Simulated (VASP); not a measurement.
# Si3N4 (P6_3/m) in VASP: further runs

The runs below take Si3N4 through single point, relaxation of cell and atoms, with PBE.

Program: VASP 6.6.1. These are calculated values, not measurements. Logs are shortened: lines on timing, memory, paths and dates and some standing lists are left out, and cuts for length are marked.

### Step 1. The cell of the first run

It takes space group P6_3/m (No. 176, hexagonal). Conventional cell: a = 7.663 Å, b = 7.663 Å, c = 2.926 Å, α = 90.00°, β = 90.00°, γ = 120.00°. Within 2.3 Å of Si (site symmetry m) lie 4 N at 1.74 to 1.75 Å. N (site symmetry -6) has 3 Si at 1.74 Å within 2.3 Å. N (site symmetry m) has 3 Si at 1.75 Å within 2.3 Å.

### Step 2. Single point, PBE

File INCAR:

```
SYSTEM = Si3N4
  PREC = Accurate
  ENCUT = 520
  EDIFF = 1E-6
  ISMEAR = 0
  SIGMA = 0.01
  LREAL = .False.
  LASPH = .True.
  NELM = 60
  ALGO = Normal
  ISIF = 2
  LWAVE = .False.
  LCHARG = .False.
  GGA = PE
  NBANDS = 45
```

File KPOINTS:

```
regular mesh
0
Gamma
  4 4 10
  0 0 0
```

File POSCAR:

```
Si3N4
1.0
    7.6633883346      0.0000000000      0.0000000000
   -3.8316941673      6.6366889768      0.0000000000
    0.0000000000      0.0000000000      2.9261389977
Si N
6 8
Direct
    0.2310993364      0.8249884716      0.7500000000
    0.4061108648      0.2310993364      0.2500000000
    0.8249884716      0.5938891352      0.2500000000
    0.1750115284      0.4061108648      0.7500000000
    0.5938891352      0.7689006636      0.7500000000
    0.7689006636      0.1750115284      0.2500000000
    0.3333333333      0.6666666667      0.7500000000
    0.6666666667      0.3333333333      0.2500000000
    0.9691753813      0.6699950340      0.7500000000
    0.2991803472      0.9691753813      0.2500000000
    0.6699950340      0.7008196528      0.2500000000
    0.3300049660      0.2991803472      0.7500000000
    0.0308246187      0.3300049660      0.2500000000
    0.7008196528      0.0308246187      0.7500000000
```

Potentials or basis: VASP PAW PBE potentials, release 64 (Si, N).

The run is started by

```bash
$ cat potpaw_PBE.64/Si/POTCAR potpaw_PBE.64/N/POTCAR > POTCAR
$ mpirun -np 1 vasp_std > vasp.out
```

OUTCAR:

```text
SYSTEM = Si3N4
   PREC = Accurate
   ENCUT = 520
   EDIFF = 1E-6
   ISMEAR = 0
   LREAL = .False.
   LASPH = .True.
   NELM = 60
   ISIF = 2
   GGA = PE

 ion  position               nearest neighbor table
   1  0.231  0.825  0.750-   7 1.74   9 1.75  10 1.75  10 1.75   4 3.02   5 3.02   2 3.07   2 3.07
                             3 3.07   3 3.07
   2  0.406  0.231  0.250-   8 1.74  10 1.75  12 1.75  12 1.75   3 3.02   6 3.02   1 3.07   1 3.07
                             4 3.07   4 3.07
   3  0.825  0.594  0.250-   8 1.74  11 1.75   9 1.75   9 1.75   6 3.02   2 3.02   1 3.07   1 3.07
                             5 3.07   5 3.07
   4  0.175  0.406  0.750-   7 1.74  12 1.75  13 1.75  13 1.75   1 3.02   5 3.02   6 3.07   6 3.07
                             2 3.07   2 3.07
   5  0.594  0.769  0.750-   7 1.74  14 1.75  11 1.75  11 1.75   4 3.02   1 3.02   6 3.07   6 3.07
                             3 3.07   3 3.07
   6  0.769  0.175  0.250-   8 1.74  13 1.75  14 1.75  14 1.75   3 3.02   2 3.02   5 3.07   5 3.07
                             4 3.07   4 3.07
   7  0.333  0.667  0.750-   1 1.74   4 1.74   5 1.74
   8  0.667  0.333  0.250-   6 1.74   3 1.74   2 1.74
   9  0.969  0.670  0.750-   1 1.75   3 1.75   3 1.75
  10  0.299  0.969  0.250-   2 1.75   1 1.75   1 1.75
  11  0.670  0.701  0.250-   3 1.75   5 1.75   5 1.75
  12  0.330  0.299  0.750-   4 1.75   2 1.75   2 1.75
  13  0.031  0.330  0.250-   6 1.75   4 1.75   4 1.75
  14  0.701  0.031  0.750-   5 1.75   6 1.75   6 1.75

  LATTYP: Found a hexagonal cell.
 ALAT       =     7.6633883346
 C/A-ratio  =     0.3818335793

  Lattice vectors:

 A1 = (   7.6633883346,   0.0000000000,   0.0000000000)
 A2 = (  -3.8316941673,   6.6366889768,   0.0000000000)
 A3 = (   0.0000000000,   0.0000000000,   2.9261389977)

Analysis of symmetry for initial positions (statically):
=====================================================================
 Subroutine PRICEL returns:
 Original cell was already a primitive cell.

 Routine SETGRP: Setting up the symmetry group for a
 hexagonal supercell.

 Subroutine GETGRP returns: Found 12 space group operations
 (whereof  6 operations were pure point group operations)
 out of a pool of 24 trial point group operations.

The static configuration has the point symmetry S_6 .
 The point group associated with its full space group is C_6h.

Analysis of symmetry for dynamics (positions and initial velocities):
=====================================================================
 Subroutine PRICEL returns:
 Original cell was already a primitive cell.

 Routine SETGRP: Setting up the symmetry group for a
 hexagonal supercell.

 Subroutine GETGRP returns: Found 12 space group operations
 (whereof  6 operations were pure point group operations)
 out of a pool of 24 trial point group operations.

The dynamic configuration has the point symmetry S_6 .
 The point group associated with its full space group is C_6h.

 Subroutine INISYM returns: Found 12 space group operations
 (whereof  6 operations are pure point group operations),
 and found     1 'primitive' translations

----------------------------------------------------------------------------------------

                                     Primitive cell

  volume of cell :     148.8220

  direct lattice vectors                    reciprocal lattice vectors
     7.663388335  0.000000000  0.000000000     0.130490581  0.075338772  0.000000000
    -3.831694167  6.636688977  0.000000000     0.000000000  0.150677545  0.000000000
     0.000000000  0.000000000  2.926138998     0.000000000  0.000000000  0.341747265

  length of vectors
     7.663388335  7.663388335  2.926138998     0.150677545  0.150677545  0.341747265

  position of ions in fractional coordinates (direct lattice)
     0.231099336  0.824988472  0.750000000
     0.406110865  0.231099336  0.250000000
     0.824988472  0.593889135  0.250000000
     0.175011528  0.406110865  0.750000000
     0.593889135  0.768900664  0.750000000
     0.768900664  0.175011528  0.250000000
     0.333333333  0.666666667  0.750000000
     0.666666667  0.333333333  0.250000000
     0.969175381  0.669995034  0.750000000
     0.299180347  0.969175381  0.250000000
     0.669995034  0.700819653  0.250000000
     0.330004966  0.299180347  0.750000000
     0.030824619  0.330004966  0.250000000
     0.700819653  0.030824619  0.750000000

  ion indices of the primitive-cell ions
   primitive index   ion index
                 1           1
                 2           2
                 3           3
                 4           4
                 5           5
                 6           6
                 7           7
                 8           8
                 9           9
                10          10
                11          11
                12          12
                13          13
                14          14

----------------------------------------------------------------------------------------

 KPOINTS: regular mesh

Automatic generation of k-mesh.
 Grid dimensions read from file:
 generate k-points for:    4    4   10

 Generating k-lattice:

  Cartesian coordinates                     Fractional coordinates (reciprocal lattice)
     0.032622645  0.018834693  0.000000000     0.250000000 -0.000000000  0.000000000
     0.000000000  0.037669386  0.000000000     0.000000000  0.250000000  0.000000000
     0.000000000  0.000000000  0.034174727     0.000000000  0.000000000  0.100000000

  Length of vectors
     0.037669386  0.037669386  0.034174727

  Shift w.r.t. Gamma in fractional coordinates (k-lattice)
     0.000000000  0.000000000  0.000000000

 Subroutine IBZKPT returns following result:
 ===========================================

 Found     24 irreducible k-points:

 Following reciprocal coordinates:
            Coordinates               Weight
  0.000000  0.000000  0.000000      1.000000
  0.250000  0.000000  0.000000      6.000000
  0.500000  0.000000  0.000000      3.000000
  0.250000  0.250000  0.000000      6.000000
  0.000000  0.000000  0.100000      2.000000
  0.250000  0.000000  0.100000     12.000000
[... 16 lines left out ...]
  0.500000  0.000000  0.500000      3.000000
  0.250000  0.250000  0.500000      6.000000
   k-points           NKPTS =     24   k-points in BZ     NKDIM =     24   number of bands    NBANDS=     45
   number of dos      NEDOS =    301   number of ions     NIONS =     14
   total plane-waves  NPLWV =  86400
   dimension x,y,z NGX =    60 NGY =   60 NGZ =   24
   dimension x,y,z NGXF=   120 NGYF=  120 NGZF=   48
   ions per type =               6   8
   NGX,Y,Z   is equivalent  to a cutoff of  13.02, 13.02, 13.64 a.u.
   NGXF,Y,Z  is equivalent  to a cutoff of  26.03, 26.03, 27.27 a.u.
 SYSTEM =  Si3N4
   PREC   = accura    normal or accurate (medium, high low for compatibility)
   ISTART =      0    job   : 0-new  1-cont  2-samecut
   ICHARG =      2    charge: 1-file 2-atom 10-const
   ISPIN  =      1    spin polarized calculation?
   LNONCOLLINEAR =      F non collinear calculations
   LSORBIT =      F    spin-orbit coupling
   LASPH  =      T    aspherical Exc in radial PAW
   ENCUT  =  520.0 eV  38.22 Ry    6.18 a.u.  14.25 14.25  5.44*2*pi/ulx,y,z
   NELM   =     60;   NELMIN=  2; NELMDL= -5     # of ELM steps
   EDIFF  = 0.1E-05   stopping-criterion for ELM
   LREAL  =      F    real-space projection
[... 7 lines left out ...]
   TEBEG  =    0.0;   TEEND  =   0.0 temperature during run
   PSTRESS=    0.0 pullay stress
   NELECT =      64.0000    total number of electrons
   NUPDOWN=      -1.0000    fix difference up-down
   EMIN   =  10.00;   EMAX   =-10.00  energy-range for DOS
   EFERMI =   0.00;   METHOD = LEGACY
   ISMEAR =     0;   SIGMA  =   0.01  broadening in eV -4-tet -1-fermi 0-gaus
   EFERMI_NEDOS =   21; number of points for ismear=-14 and -15
   IALGO  =     38    algorithm
   IMIX   =      4    mixing-type and parameters
     AMIX     =   0.40;   BMIX     =  1.00
     AMIX_MAG =   1.60;   BMIX_MAG =  1.00
  volume/ion in A,a.u.               =      10.63        71.74
  Fermi-wavevector in a.u.,A,eV,Ry     =   1.235698  2.335131 20.775416  1.526950
  Thomas-Fermi vector in A             =   2.370337
   LORBIT       =      0    0 simple, 1 ext, 2 COOP (PROOUT), +10 PAW based schemes
   GGA     = PE    functional components
   LHFCALC =     F    Hartree Fock is set to
   AEXX    =    0.0000 exact exchange contribution
   IVDW    =     0    specifies the selected vdW correction
   LEPSILON=     F    determine dielectric tensor
   LRPA    =     F    only Hartree local field effects (RPA)
 non-spin polarized calculation
 Gauss-broadening in eV      SIGMA  =   0.01
  energy-cutoff  :      520.00
  volume of cell :      148.82
 maximum number of plane-waves:      4037
 NGX is ok and might be reduce to    60

 number of electron      63.9999993 magnetization

 Free energy of the ion-electron system (eV)
  ---------------------------------------------------
  ext. energy  EPLUGINS =         0.00000000
  ---------------------------------------------------
  free energy    TOTEN  =      -114.54448473 eV

  energy without entropy =     -114.54448473  energy(sigma->0) =     -114.54448473

 E-fermi :   6.6503     XC(G=0): -10.7090

 val. band max:        6.5364513996   @ k =   0.0000   0.0000   0.2000
 cond. band min:      10.7894726641   @ k =   0.0000   0.0000   0.0000
 fundamental gap:      4.2530212646
 Fermi energy:         6.6502881271

 k-point     1 :       0.0000    0.0000    0.0000
  band No.  band energies     occupation
      1     -11.5267      2.00000
      2     -10.1080      2.00000
      3     -10.1080      2.00000
      4      -9.4782      2.00000
      5      -9.3391      2.00000
      6      -9.3391      2.00000
[... 1117 lines left out ...]
     43      14.0807      0.00000
     44      14.0807      0.00000
 [bands above 44 left out]

------------------------ aborting loop because EDIFF is reached ----------------------------------------

  FORCE on cell =-STRESS in cart. coord.  units (eV):
  Direction    XX          YY          ZZ          XY          YZ          ZX
  --------------------------------------------------------------------------------------
  -------------------------------------------------------------------------------------
  Total       -0.2216411     -0.2216411     -0.2349767     -0.0000000     -0.0000000      0.0000000
  in kB       -2.3861278     -2.3861278     -2.5296945     -0.0000005     -0.0000000      0.0000000
  external PRESSURE =      -2.4339833 kB  Pullay stress =       0.0000000 kB

 VOLUME and BASIS-vectors are now :
 -----------------------------------------------------------------------------
  energy-cutoff  :      520.00
  volume of cell :      148.82
      direct lattice vectors                 reciprocal lattice vectors
     7.663388335  0.000000000  0.000000000     0.130490581  0.075338772  0.000000000
    -3.831694167  6.636688977  0.000000000     0.000000000  0.150677545  0.000000000
     0.000000000  0.000000000  2.926138998     0.000000000  0.000000000  0.341747265

 POSITION                                       TOTAL-FORCE (eV/Angst)
 -----------------------------------------------------------------------------------
     -1.39010      5.47519      2.19460        -0.003814     -0.001502     -0.000000
      2.22668      1.53373      0.73153        -0.000607     -0.004054      0.000000
      4.04661      3.94146      0.73153        -0.003208      0.002552     -0.000000
     -0.21491      2.69523      2.19460         0.003208     -0.002552      0.000000
      1.60501      5.10295      2.19460         0.000607      0.004054     -0.000000
      5.22179      1.16150      0.73153         0.003814      0.001502      0.000000
     -0.00000      4.42446      2.19460         0.000000     -0.000000     -0.000000
      3.83169      2.21223      0.73153         0.000000     -0.000000     -0.000000
      4.85995      4.44655      2.19460         0.001023      0.002588      0.000000
     -1.42085      6.43212      0.73153        -0.001730      0.002180      0.000000
      2.44911      4.65112      0.73153         0.002752      0.000408      0.000000
      1.38259      1.98557      2.19460        -0.002752     -0.000408      0.000000
     -1.02826      2.19014      0.73153        -0.001023     -0.002588     -0.000000
      5.25254      0.20457      2.19460         0.001730     -0.002180     -0.000000
 -----------------------------------------------------------------------------------
    total drift:                                0.000000      0.000000     -0.000000

  FREE ENERGIE OF THE ION-ELECTRON SYSTEM (eV)
  ---------------------------------------------------
  free  energy   TOTEN  =      -114.5444847310 eV

  energy  without entropy=     -114.5444847310  energy(sigma->0) =     -114.54448473
```

It took 4 min on 1 thread of Intel Xeon 6975P-C (Granite Rapids), shared host; peak memory 0.32 GiB.

What came out:

- Free energy: -114.5445 eV
- Pressure: -0.2 GPa
- Largest force: 0.004 eV/Å
- Band gap on the k mesh: 4.25 eV (least direct gap 4.44 eV)

Forces in eV/Å, atoms in the order of the input:
```
Si  -0.004 -0.002  0.000
Si  -0.001 -0.004  0.000
Si  -0.003  0.003  0.000
Si   0.003 -0.003  0.000
Si   0.001  0.004  0.000
Si   0.004  0.002  0.000
N    0.000  0.000  0.000
N    0.000  0.000  0.000
N    0.001  0.003  0.000
N   -0.002  0.002  0.000
N    0.003  0.000  0.000
N   -0.003  0.000  0.000
N   -0.001 -0.003  0.000
N    0.002 -0.002  0.000
```

### Step 3. Relaxation of cell and atoms, PBE

This run uses another cell than the first one, of 10.39 Å³/atom.

File INCAR:

```
  PREC = Accurate
  ENCUT = 600
  EDIFF = 1E-6
  ISMEAR = 0
  SIGMA = 0.01
  LREAL = False
  LASPH = True
  NELM = 80
  ALGO = Normal
  ISIF = 3
  LWAVE = False
  LCHARG = False
  GGA = PE
  IBRION = 2
  NSW = 80
  EDIFFG = -0.005
```

File KPOINTS:

```
regular mesh
0
Gamma
  4 4 10
```

File POSCAR:

```
Si3N4
1.0
    7.6045444000      0.0000000000      0.0000000000
   -3.8022722000      6.5857287000      0.0000000000
    0.0000000000      0.0000000000      2.9051991000
Si N
6 8
Direct
    0.2310824300      0.8249461500      0.7500000000
    0.4061362800      0.2310824300      0.2500000000
    0.8249461500      0.5938637200      0.2500000000
    0.1750538500      0.4061362800      0.7500000000
    0.5938637200      0.7689175700      0.7500000000
    0.7689175700      0.1750538500      0.2500000000
    0.3333333300      0.6666666700      0.7500000000
    0.6666666700      0.3333333300      0.2500000000
    0.9691944900      0.6698534000      0.7500000000
    0.2993410900      0.9691944900      0.2500000000
    0.6698534000      0.7006589100      0.2500000000
    0.3301466000      0.2993410900      0.7500000000
    0.0308055100      0.3301466000      0.2500000000
    0.7006589100      0.0308055100      0.7500000000
```

Potentials or basis: VASP PAW PBE potentials, release 64 (Si, N).

The run is started by

```bash
$ cat potpaw_PBE.64/Si/POTCAR potpaw_PBE.64/N/POTCAR > POTCAR
$ mpirun -np 1 vasp_std > vasp.out
```

It took 15 min on 1 thread of Intel Xeon 6975P-C (Granite Rapids), shared host; peak memory 0.38 GiB.

The run converged. Its results:

- Free energy: -114.5512 eV
- Relaxed volume: 10.62 Å³/atom
- Relaxed cell: a = 7.660 Å, b = 7.660 Å, c = 2.925 Å, α = 90.00°, β = 90.00°, γ = 120.00°
- Space group after relaxing (to 0.1 Å): P6_3/m (No. 176)
- Energy gained by relaxing: 3.6 meV/atom
- Ionic steps: 8
- Pressure after relaxing: 0.0 GPa
- Largest force after relaxing: 0.004 eV/Å
- Band gap on the k mesh: 4.26 eV (least direct gap 4.45 eV)

Forces in eV/Å, atoms in the order of the input:
```
Si  -0.003  0.002  0.000
Si  -0.003 -0.002  0.000
Si   0.000  0.004  0.000
Si   0.000 -0.004  0.000
Si   0.003  0.002  0.000
Si   0.003 -0.002  0.000
N    0.000  0.000  0.000
N    0.000  0.000  0.000
N   -0.003  0.002  0.000
N   -0.003 -0.001  0.000
N    0.001  0.003  0.000
N   -0.001 -0.003  0.000
N    0.003 -0.002  0.000
N    0.003  0.001  0.000
```

The path:
```csv
step,energy change (eV),largest force (eV/Å),pressure (GPa),volume (Å³)
1,0.0000,0.0436,5.34,145.50
2,0.0391,0.0600,-6.51,152.91
3,-0.0510,0.0154,-0.03,148.62
4,-0.0510,0.0151,0.08,148.56
5,-0.0510,0.0119,0.08,148.57
6,-0.0511,0.0105,0.08,148.57
7,-0.0511,0.0092,-0.07,148.66
8,-0.0511,0.0037,-0.01,148.62
```

Final structure:
```cif
data_structure
_symmetry_space_group_name_H-M 'P 1'
_symmetry_Int_Tables_number 1
_cell_length_a 7.6600
_cell_length_b 7.6600
_cell_length_c 2.9247
_cell_angle_alpha 90.000
_cell_angle_beta 90.000
_cell_angle_gamma 120.000
_cell_volume 148.62
loop_
_atom_site_label
_atom_site_type_symbol
_atom_site_fract_x
_atom_site_fract_y
_atom_site_fract_z
_atom_site_occupancy
Si1 Si 0.23118 0.82505 0.75000 1
Si2 Si 0.40613 0.23118 0.25000 1
Si3 Si 0.82505 0.59387 0.25000 1
Si4 Si 0.17495 0.40613 0.75000 1
Si5 Si 0.59387 0.76882 0.75000 1
Si6 Si 0.76882 0.17495 0.25000 1
N1 N 0.33333 0.66667 0.75000 1
N2 N 0.66667 0.33333 0.25000 1
N3 N 0.96927 0.66999 0.75000 1
N4 N 0.29928 0.96927 0.25000 1
N5 N 0.66999 0.70072 0.25000 1
N6 N 0.33001 0.29928 0.75000 1
N7 N 0.03073 0.33001 0.25000 1
N8 N 0.70072 0.03073 0.75000 1
```

Levels at points of the mesh, in eV from the valence-band top:
| k point | band 29 | band 30 | band 31 | band 32 | band 33 | band 34 | band 35 | band 36 |
| --- | --- | --- | --- | --- | --- | --- | --- | --- |
| (0.00, 0.00, 0.00) | -1.26 | -0.45 | -0.39 | -0.19 | 4.26 | 4.61 | 4.79 | 4.79 |
| (0.50, 0.00, 0.00) | -1.33 | -0.77 | -0.32 | -0.25 | 4.52 | 4.63 | 4.79 | 5.17 |
| (0.00, 0.00, 0.50) | -1.58 | -1.58 | -1.30 | -1.30 | 4.65 | 4.65 | 4.65 | 4.65 |
| (0.50, 0.00, 0.50) | -1.47 | -1.47 | -1.02 | -1.02 | 4.70 | 4.70 | 5.77 | 5.77 |
